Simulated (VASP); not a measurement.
# Si (P6_3/mmc) in VASP: further runs, part 2 of 2

VASP 6.6.1. Earlier steps stand in the parts before.

## 6. Single point, PBEsol

File INCAR:

```
  PREC = Accurate
  ENCUT = 500
  EDIFF = 1E-6
  ISMEAR = 0
  SIGMA = 0.01
  LREAL = F
  LASPH = T
  NELM = 120
  ALGO = Normal
  ISIF = 2
  LWAVE = F
  LCHARG = F
  GGA = PS
  NBANDS = 16
  GGA_COMPAT = F
```

File KPOINTS:

```
Automatic mesh
0
Gamma
  6 6 2
```

File POSCAR:

```
Si
1.0
    3.8321295414      0.0000000000      0.0000000000
   -1.9160647707      3.3187215334      0.0000000000
    0.0000000000      0.0000000000      6.3412168871
Si
4
Direct
    0.3333333333      0.6666666667      0.0005609413
    0.6666666667      0.3333333333      0.5005609413
    0.3333333333      0.6666666667      0.3744390587
    0.6666666667      0.3333333333      0.8744390587
```

Potentials or basis: VASP PAW PBE potentials, release 64 (Si).

Command:

```
> cat potpaw_PBE.64/Si/POTCAR > POTCAR
> mpirun -np 1 vasp_std > vasp.out
```

OUTCAR:

```text
PREC = Accurate
   ENCUT = 500
   EDIFF = 1E-6
   ISMEAR = 0
   LREAL = F
   LASPH = T
   NELM = 120
   ISIF = 2
   GGA = PS

 ion  position               nearest neighbor table
   1  0.333  0.667  0.001-   4 2.35   4 2.35   4 2.35   3 2.37
   2  0.667  0.333  0.501-   3 2.35   3 2.35   3 2.35   4 2.37
   3  0.333  0.667  0.374-   2 2.35   2 2.35   2 2.35   1 2.37
   4  0.667  0.333  0.874-   1 2.35   1 2.35   1 2.35   2 2.37

  LATTYP: Found a hexagonal cell.
 ALAT       =     3.8321295414
 C/A-ratio  =     1.6547501379

  Lattice vectors:

 A1 = (   3.8321295414,   0.0000000000,   0.0000000000)
 A2 = (  -1.9160647707,   3.3187215334,   0.0000000000)
 A3 = (   0.0000000000,   0.0000000000,   6.3412168871)

Analysis of symmetry for initial positions (statically):
=====================================================================
 Subroutine PRICEL returns:
 Original cell was already a primitive cell.

 Routine SETGRP: Setting up the symmetry group for a
 hexagonal supercell.
[... 162 lines left out ...]

 E-fermi :   6.0899     XC(G=0):  -9.5199

 val. band max:        5.9850138024   @ k =   0.0000   0.0000   0.0000
 cond. band min:       6.2860714181   @ k =   0.5000   0.0000   0.0000
 fundamental gap:      0.3010576156
 Fermi energy:         6.0899107176

 k-point     1 :       0.0000    0.0000    0.0000
  band No.  band energies     occupation
      1      -6.2341      2.00000
      2      -3.9420      2.00000
      3      -1.2810      2.00000
      4       4.4616      2.00000
      5       4.4616      2.00000
      6       5.6160      2.00000
[... 243 lines left out ...]
      3      -1.4533      2.00000
      4      -1.4533      2.00000
      5       1.4460      2.00000
      6       1.4460      2.00000
[... 8 lines left out ...]
     15      12.1894      0.00000
     16      12.1894      0.00000

------------------------ aborting loop because EDIFF is reached ----------------------------------------

  FORCE on cell =-STRESS in cart. coord.  units (eV):
  Direction    XX          YY          ZZ          XY          YZ          ZX
  --------------------------------------------------------------------------------------
  -------------------------------------------------------------------------------------
  Total       -0.1354441     -0.1354441     -0.3327889     -0.0000000      0.0000000      0.0000000
  in kB       -2.6908342     -2.6908342     -6.6114358     -0.0000000      0.0000000      0.0000000
  external PRESSURE =      -3.9977014 kB  Pullay stress =       0.0000000 kB

 VOLUME and BASIS-vectors are now :
 -----------------------------------------------------------------------------
  energy-cutoff  :      500.00
  volume of cell :       80.65
      direct lattice vectors                 reciprocal lattice vectors
     3.832129541  0.000000000  0.000000000     0.260951513  0.150660426  0.000000000
    -1.916064771  3.318721533  0.000000000     0.000000000  0.301320852  0.000000000
     0.000000000  0.000000000  6.341216887     0.000000000  0.000000000  0.157698438

 POSITION                                       TOTAL-FORCE (eV/Angst)
 -----------------------------------------------------------------------------------
     -0.00000      2.21248      0.00356        -0.000000      0.000000     -0.044850
      1.91606      1.10624      3.17417         0.000000      0.000000     -0.044850
     -0.00000      2.21248      2.37440        -0.000000     -0.000000      0.044850
      1.91606      1.10624      5.54501         0.000000     -0.000000      0.044850
 -----------------------------------------------------------------------------------
    total drift:                               -0.000000      0.000000     -0.000000

  FREE ENERGIE OF THE ION-ELECTRON SYSTEM (eV)
  ---------------------------------------------------
  free  energy   TOTEN  =       -22.9392525125 eV

  energy  without entropy=      -22.9392525125  energy(sigma->0) =      -22.93925251
```

OSZICAR:

```text
N       E                     dE             d eps       ncg     rms          rms(c)
DAV:   1     0.260998409428E+02    0.26100E+02   -0.58875E+03   448   0.801E+02
DAV:   2    -0.214879914501E+02   -0.47588E+02   -0.42897E+02   664   0.123E+02
DAV:   3    -0.233646907455E+02   -0.18767E+01   -0.18650E+01   592   0.226E+01
DAV:   4    -0.233855685308E+02   -0.20878E-01   -0.20875E-01   568   0.311E+00
DAV:   5    -0.233859379838E+02   -0.36945E-03   -0.36944E-03   592   0.385E-01    0.697E+00
DAV:   6    -0.230787650800E+02    0.30717E+00   -0.11252E-01   528   0.157E+00    0.418E+00
DAV:   7    -0.229377425009E+02    0.14102E+00   -0.22274E-01   536   0.227E+00    0.240E-01
DAV:   8    -0.229390222573E+02   -0.12798E-02   -0.16648E-02   480   0.658E-01    0.106E-01
DAV:   9    -0.229391808483E+02   -0.15859E-03   -0.43711E-04   616   0.119E-01    0.794E-02
DAV:  10    -0.229392527846E+02   -0.71936E-04   -0.10280E-04   480   0.497E-02    0.230E-02
DAV:  11    -0.229392517410E+02    0.10437E-05   -0.22065E-06   576   0.815E-03    0.732E-03
DAV:  12    -0.229392525125E+02   -0.77157E-06   -0.72091E-07   360   0.459E-03
   1 F= -.22939253E+02 E0= -.22939253E+02  d E =-.255922E-51
```

stdout:

```text
POSCAR found type information on POSCAR Si
 POSCAR found :  1 types and       4 ions
 scaLAPACK will be used
 -----------------------------------------------------------------------------
|                                                                             |
|                                                                             |
|     You enforced a specific xc type in the INCAR file but a different       |
|     I HOPE YOU KNOW WHAT YOU ARE DOING!                                     |
|                                                                             |
 -----------------------------------------------------------------------------

 LDA part: xc-table for (Slater+PW92), standard interpolation
 POSCAR, INCAR and KPOINTS ok, starting setup
 FFT: planning ... GRIDC
 FFT: planning ... GRID_SOFT
 FFT: planning ... GRID
 WAVECAR not read
 entering main loop
```

Run time: 9.3 s. Hardware: 1 thread of AMD EPYC 7R13 (Zen 3), shared host; peak memory 0.14 GiB.

Results:

* Free energy: -22.9393 eV
* Pressure: -0.4 GPa
* Largest force: 0.045 eV/Å
* Band gap on the k mesh: 0.30 eV, indirect (least direct gap 0.95 eV)

Forces on the atoms (eV/Å):
```
Si   0.000  0.000 -0.045
Si   0.000  0.000 -0.045
Si   0.000  0.000  0.045
Si   0.000  0.000  0.045
```

Levels at points of the mesh, in eV from the valence-band top:
```csv
k point,band 4,band 5,band 6,band 7,band 8,band 9,band 10,band 11,band 12,band 13
"(0.00, 0.00, 0.00)",-1.52,-1.52,-0.37,0.00,0.00,0.95,1.95,1.95,2.26,3.45
"(0.50, 0.00, 0.00)",-6.00,-4.71,-3.07,-3.04,-1.45,0.30,2.26,2.88,3.04,4.35
"(0.00, 0.00, 0.50)",-4.27,-0.93,-0.93,-0.93,-0.93,1.73,1.73,2.92,2.92,2.92
"(0.50, 0.00, 0.50)",-7.29,-2.48,-2.48,-2.44,-2.44,0.81,0.81,1.56,1.56,5.56
```

Caveat: the k points lie up to 0.50 Å⁻¹ apart; the PAW data sets were made with another functional, which shifts forces and pressure a little. A k mesh can miss the band edges.

## 7. Overview

| level | potentials or basis | k mesh | gap on the mesh (eV) | pressure (GPa) | largest force (eV/Å) |
| --- | --- | --- | --- | --- | --- |
| PBEsol | VASP PAW PBE potentials, release 64 (Si) | 3 × 3 × 2 | 0.59 | 0.7 | 0.12 |
| LDA | VASP PAW LDA potentials, release 64 (Si) | 3 × 3 × 2 | 0.59 | -1.1 | 0.12 |
| PBE | VASP PAW PBE potentials, release 64 (Si) | 6 × 6 × 2 | 0.42 | 1.3 | 0.04 |
| PBEsol | VASP PAW PBE potentials, release 64 (Si) | 6 × 6 × 2 | 0.30 | -0.4 | 0.04 |

Alike in all rows: task single point; no spin polarisation; cell as given; cutoff (eV) 500; smearing gaussian 0.01 eV.

Caveats: all runs use coarse meshes; the PAW data sets were made with another functional, which shifts forces and pressure a little (some runs).

Absolute energies hang on the potentials; compare differences alone.
